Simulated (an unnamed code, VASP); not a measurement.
Two plane-wave programs on BeTe

The input POSCAR:

```
BeTe
1.0
    0.0000000000      2.8357469363      2.8003884957
    2.8357469363      0.0000000000      2.8003884957
    2.8357469363      2.8357469363      0.0000000000
Be Te
1 1
Direct
    0.0000000000      0.0000000000      0.0000000000
    0.2500000000      0.2500000000      0.2500000000
```

The input INCAR.step1:

```
SYSTEM = BeTe
ALGO = Normal ; EDIFF = 1E-5
EDIFFG = -0.01 ; ENCUT = 580
GGA = PE ; GGA_COMPAT = .False.
IBRION = 2 ; ISMEAR = 0
LASPH = .True. ; LCHARG = .False.
LREAL = .False. ; LWAVE = .True.
NELM = 120 ; NELMIN = 4
NSW = 100 ; PREC = Accurate
SIGMA = 0.02
```

Contents of INCAR.step2:

```
SYSTEM = BeTe
ALGO = Normal ; EDIFF = 1E-7
EDIFFG = -0.002 ; ENCUT = 580
GGA_COMPAT = .False. ; IBRION = 2
ISIF = 2 ; ISMEAR = 0
ISTART = 1 ; LASPH = .True.
LCHARG = .False. ; LMIXTAU = .True.
LREAL = .False. ; LWAVE = .False.
METAGGA = R2SCAN ; NELM = 120
NELMIN = 4 ; NSW = 60
PREC = Accurate ; SIGMA = 0.02
```

Contents of KPOINTS:

```
k-points
0
Gamma
  8 8 8
  0 0 0
```

Input for the unnamed code:

```yaml
crystal:
  lattice:
    - [0.0, 2.8357469363, 2.8003884957]
    - [2.8357469363, 0.0, 2.8003884957]
    - [2.8357469363, 2.8357469363, 0.0]
  atoms:
    - { symbol: Be, position: [0.0, 0.0, 0.0] }
    - { symbol: Te, position: [0.25, 0.25, 0.25] }
basis:
  ecutwfc: 500
kpoints:
  mp_grid: { grid: [8, 8, 8] }
hamiltonian:
  xc: r2scan
  pseudopotentials: { kind: paw, paw: { folder: soft_1 } }
scf:
  occupations: { method: gaussian, width: 0.02 }
output:
  forces: true
  stress: true
  eigenvalues: true
relax:
  adjacent_minimum: "off"
  f_tol: 0.002
  max_steps: 40
```

Change from the starting cell: strained cell.

Alike in both runs: task relaxation of the atoms; functional r2SCAN; k mesh 8 × 8 × 8; occupations gaussian, width 0.02 eV; no spin polarisation.

|  | VASP | unnamed code |
| --- | --- | --- |
| version | VASP 6.6.1 | unnamed code |
| potentials or method | VASP PAW PBE potentials, release 64 (Be, Te) | scalar-relativistic, plane waves, PAW |
| plane-wave cutoff (eV) | 580 | 500 |
| valence electrons in the cell | 8 | 18 |

|  | VASP | unnamed code | unnamed code less VASP |
| --- | --- | --- | --- |
| gap on the k mesh at the Fermi level, each at its own relaxed structure (eV) | 2.25 | 2.26 | +0.009 |

VASP's potentials were made for PBE, not for r2SCAN. VASP's potentials hold 8 valence electrons a cell and the unnamed code's 18, so a difference there can come from the potentials and not from the codes. The unnamed code's warnings: stress scf threshold loose.

Spin-orbit coupling is off throughout. Noted on VASP's run: the relaxation stopped at its first step, so nothing moved.

Cost of the runs:

|  | unnamed code | VASP |
| --- | --- | --- |
| wall time | 4.4 s | not given |
| run on | 4 threads | 1 core |
| processor | Arm Neoverse V2 | Intel Xeon 8259CL |
| launch command | `dft run input.yaml --threads 4 --pin off --max-ram 10240MiB --backend cpu --events-out ev --progress --plain --runs-dir out` | `mpirun -np 1 vasp_std > vasp.out` |

Each run was timed once on a host shared with other jobs, which can slow it. The unnamed code's time covers its whole relaxation. The unnamed code was a development build. These times show the scale of the cost.
